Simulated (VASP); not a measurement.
# SnO2 (Pbcn) in VASP: notebook, part 2 of 2

VASP 6.6.1.

## (4) Single point, LDA (10.36 Å³/atom)

INCAR

```
ALGO     = Normal         # electronic algorithm
EDIFF    = 1E-6           # SCF threshold, eV
ENCUT    = 520            # plane-wave cutoff, eV
ISIF     = 2              # what is computed and relaxed
ISMEAR   = 0              # smearing method
LASPH    = True           # aspherical terms in the spheres
LCHARG   = False          # write CHGCAR
LREAL    = False          # projectors in reciprocal space
LWAVE    = False          # write WAVECAR
NBANDS   = 64             # bands
NELM     = 60             # most SCF steps
PREC     = Accurate       # precision mode
SIGMA    = 0.05           # smearing width, eV
```

KPOINTS

```
k-points
0
Gamma
  6 6 6
```

POSCAR

```
SnO2
1.0
    4.4086093161      0.0000000000      0.0000000000
    0.0000000000      5.7837009123      0.0000000000
    0.0000000000      0.0000000000      4.8775441564
Sn O
4 8
Direct
    0.5000000000      0.6673419135      0.7500000000
    0.0000000000      0.8326580865      0.2500000000
    0.5000000000      0.3326580865      0.2500000000
    0.0000000000      0.1673419135      0.7500000000
    0.7309254637      0.6050162923      0.0776916535
    0.2309254637      0.8949837077      0.9223083465
    0.7690745363      0.8949837077      0.5776916535
    0.2690745363      0.6050162923      0.4223083465
    0.7309254637      0.3949837077      0.5776916535
    0.2309254637      0.1050162923      0.4223083465
    0.7690745363      0.1050162923      0.0776916535
    0.2690745363      0.3949837077      0.9223083465
```

Launch:

```
cat potpaw_LDA.64/Sn_d/POTCAR potpaw_LDA.64/O/POTCAR > POTCAR
mpirun -np 1 vasp_std > vasp.out
```

Run time: 12 min. Hardware: 1 thread of Intel Xeon 8481C, shared host; peak memory 0.44 GiB.

It converged, with:

```yaml
Free_energy: -82.4447 eV
Pressure: 35.7 GPa
Largest_force: 1.156 eV/Å
Band_gap_on_the_k_mesh: 2.89 eV (least direct gap 2.91 eV)
```

Forces on the atoms (eV/Å):
```
Sn   0.000  0.340  0.000
Sn   0.000 -0.340  0.000
Sn   0.000 -0.340  0.000
Sn   0.000  0.340  0.000
O    0.912 -0.233  0.671
O    0.912  0.233 -0.671
O   -0.912  0.233  0.671
O   -0.912 -0.233 -0.671
O    0.912  0.233  0.671
O    0.912 -0.233 -0.671
O   -0.912 -0.233  0.671
O   -0.912  0.233 -0.671
```

Stress tensor (GPa, compression positive):
```
36.89  0.00  0.00
 0.00 22.93  0.00
 0.00  0.00 47.25
```

Levels at points of the mesh, in eV from the valence-band top:
```csv
k point,band 50,band 51,band 52,band 53,band 54,band 55
"(0.00, 0.00, 0.00)",-0.48,-0.05,-0.02,2.89,7.22,7.44
"(0.50, 0.00, 0.00)",-0.43,-0.12,-0.12,5.85,5.85,6.67
"(0.00, 0.50, 0.00)",-0.93,-0.05,-0.05,5.50,5.50,8.21
"(0.50, 0.50, 0.00)",-0.52,-0.15,-0.15,6.42,6.42,7.56
"(0.00, 0.00, 0.50)",-0.42,-0.13,-0.13,5.90,5.90,7.53
"(0.50, 0.00, 0.50)",-0.36,-0.36,-0.36,6.35,6.35,6.35
"(0.00, 0.50, 0.50)",-0.32,-0.32,-0.32,7.01,7.01,7.01
"(0.50, 0.50, 0.50)",-0.35,-0.35,-0.35,6.81,6.81,6.81
```

Caveat: the stress differs along the axes, from 23 to 47 GPa; spin-orbit coupling is left out, which moves the levels of the heavy elements; forces of over 1 eV/Å act on the atoms, so gaps and moduli don't describe the material at rest. A k mesh can miss the band edges.

## (5) Single point, LDA (9.75 Å³/atom)

This run uses another cell than the first one, of 9.75 Å³/atom.

INCAR

```
  PREC = Accurate
  ENCUT = 520
  EDIFF = 1E-6
  ISMEAR = 0
  SIGMA = 0.05
  LREAL = F
  LASPH = T
  NELM = 100
  ALGO = Normal
  ISIF = 2
  LWAVE = F
  LCHARG = T
  GGA = CA
  LELF = T
  LVHAR = T
  NBANDS = 64
```

KPOINTS

```
Automatic mesh
0
Gamma
  6 6 6
```

Changes to POSCAR since step 4:

```diff
@@ -2,5 +2,5 @@
 1.0
-    4.4086093161      0.0000000000      0.0000000000
-    0.0000000000      5.7837009123      0.0000000000
-    0.0000000000      0.0000000000      4.8775441564
+    4.4361979845      0.0000000000      0.0000000000
+    0.0000000000      5.3713841961      0.0000000000
+    0.0000000000      0.0000000000      4.9080673756
 Sn O
```

Launch:

```
cat potpaw_LDA.64/Sn_d/POTCAR potpaw_LDA.64/O/POTCAR > POTCAR
mpirun -np 1 vasp_std > vasp.out
```

Wall time 13 min (1 thread of Intel Xeon 8481C, shared host); peak memory 0.42 GiB.

It converged, with:

| Quantity | Value |
| --- | --- |
| Free energy | -80.7040 eV |
| Pressure | 60.2 GPa |
| Largest force | 0.835 eV/Å |
| Band gap on the k mesh | 3.75 eV |

Forces on the atoms (eV/Å):
```
Sn   0.000  0.714  0.000
Sn   0.000 -0.714  0.000
Sn   0.000 -0.714  0.000
Sn   0.000  0.714  0.000
O    0.757 -0.353  0.031
O    0.757  0.353 -0.031
O   -0.757  0.353  0.031
O   -0.757 -0.353 -0.031
O    0.757  0.353  0.031
O    0.757 -0.353 -0.031
O   -0.757 -0.353  0.031
O   -0.757  0.353 -0.031
```

Stress tensor (GPa, compression positive):
```
57.99  0.00  0.00
 0.00 58.40  0.00
 0.00  0.00 64.24
```

Levels at points of the mesh, in eV from the valence-band top:
| k point | band 50 | band 51 | band 52 | band 53 | band 54 | band 55 |
| --- | --- | --- | --- | --- | --- | --- |
| (0.00, 0.00, 0.00) | -0.29 | -0.23 | 0.00 | 3.75 | 7.85 | 8.42 |
| (0.50, 0.00, 0.00) | -0.49 | -0.15 | -0.15 | 6.69 | 6.69 | 7.29 |
| (0.00, 0.50, 0.00) | -0.92 | -0.21 | -0.21 | 6.34 | 6.34 | 9.12 |
| (0.50, 0.50, 0.00) | -0.49 | -0.36 | -0.36 | 7.23 | 7.23 | 8.24 |
| (0.00, 0.00, 0.50) | -0.37 | -0.14 | -0.14 | 6.72 | 6.72 | 8.03 |
| (0.50, 0.00, 0.50) | -0.39 | -0.39 | -0.39 | 6.99 | 6.99 | 6.99 |
| (0.00, 0.50, 0.50) | -0.46 | -0.46 | -0.46 | 7.79 | 7.79 | 7.79 |
| (0.50, 0.50, 0.50) | -0.55 | -0.55 | -0.55 | 7.61 | 7.61 | 7.61 |

Caveat: the stress differs along the axes, from 58 to 64 GPa; spin-orbit coupling is left out, which moves the levels of the heavy elements. A k mesh can miss the band edges.

## (6) Overview

| cell | gap on the mesh (eV) | pressure (GPa) | largest force (eV/Å) |
| --- | --- | --- | --- |
| a = 4.651, b = 5.197, c = 5.145 Å, 12 atoms | 2.58 | 34.1 | 0.64 |
| a = 4.609, b = 5.291, c = 5.100 Å, 12 atoms | 2.74 | 34.1 | 0.56 |
| a = 4.409, b = 5.784, c = 4.878 Å, 12 atoms | 2.89 | 35.7 | 1.16 |
| a = 4.436, b = 5.371, c = 4.908 Å, 12 atoms | 3.75 | 60.2 | 0.84 |

Alike in all rows: task single point; level LDA; potentials or basis VASP PAW LDA potentials, release 64 (Sn_d, O); no spin polarisation; k mesh 6 × 6 × 6; cutoff (eV) 520; smearing gaussian 0.05 eV.

Caveats: spin-orbit coupling is left out, which moves the levels of the heavy elements; the stress differs along the axes, from 27 to 46 GPa (at least some runs); the stress differs along the axes, from 30 to 41 GPa (at least some runs); the stress differs along the axes, from 23 to 47 GPa (at least some runs); forces of over 1 eV/Å act on the atoms, so gaps and moduli don't describe the material at rest (at least some runs); the stress differs along the axes, from 58 to 64 GPa (at least some runs).

Total energies depend on the potentials used, so only differences within one code and one set of settings carry meaning.
